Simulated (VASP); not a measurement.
This VASP 6.6.1 run on Na needs a look.

File INCAR:

```
ALGO = Normal ; EDIFF = 1E-6
ENCUT = 300 ; GGA_COMPAT = False
ISMEAR = -5 ; LASPH = True
LCHARG = False ; LMIXTAU = True
LREAL = False ; LWAVE = False
METAGGA = R2SCAN ; NBANDS = 18
NELM = 51 ; PREC = Accurate
SIGMA = 0.1
```

KPOINTS

```
Automatic mesh
0
Gamma
  1 1 1
  0 0 0
```

File KPOINTS_OPT:

```
path GHNGPH,PN
12
line-mode
reciprocal
 0.0000000000  0.0000000000  0.0000000000  G
 0.5000000000 -0.5000000000  0.5000000000  H

 0.5000000000 -0.5000000000  0.5000000000  H
 0.0000000000  0.0000000000  0.5000000000  N

 0.0000000000  0.0000000000  0.5000000000  N
 0.0000000000  0.0000000000  0.0000000000  G

 0.0000000000  0.0000000000  0.0000000000  G
 0.2500000000  0.2500000000  0.2500000000  P

 0.2500000000  0.2500000000  0.2500000000  P
 0.5000000000 -0.5000000000  0.5000000000  H

 0.2500000000  0.2500000000  0.2500000000  P
 0.0000000000  0.0000000000  0.5000000000  N
```

Contents of POSCAR:

```
Na
1.0
   -2.1410000000      2.1410000000      2.1410000000
    2.1410000000     -2.1410000000      2.1410000000
    2.1410000000      2.1410000000     -2.1410000000
Na
1
Direct
    0.0000000000      0.0000000000      0.0000000000
```

Potentials or basis: VASP PAW PBE potentials, release 64 (Na_pv).

Launch:

```console
$ cat potpaw_PBE.64/Na_pv/POTCAR > POTCAR
$ mpirun -np 1 vasp_std > vasp.out
```

OUTCAR:

```text
EDIFF = 1E-6
   ENCUT = 300
   ISMEAR = -5
   LASPH = True
   LREAL = False
   METAGGA = R2SCAN
   NELM = 51
   PREC = Accurate

|       ---->  I REFUSE TO CONTINUE WITH THIS SICK JOB ... BYE!!! <----       |
|                                                                             |
 -----------------------------------------------------------------------------
```

On the terminal:

```text
POSCAR found type information on POSCAR Na
 POSCAR found :  1 types and       1 ions
[... 25 lines left out ...]

1
```

**Question.** Diagnose the run.

**Answer.** The input was rejected before any iteration. The input holds a flaw that was put in on purpose: tetrahedra on too few k points (ISMEAR = -5; KPAR = left out; k = 1 × 1 × 1).
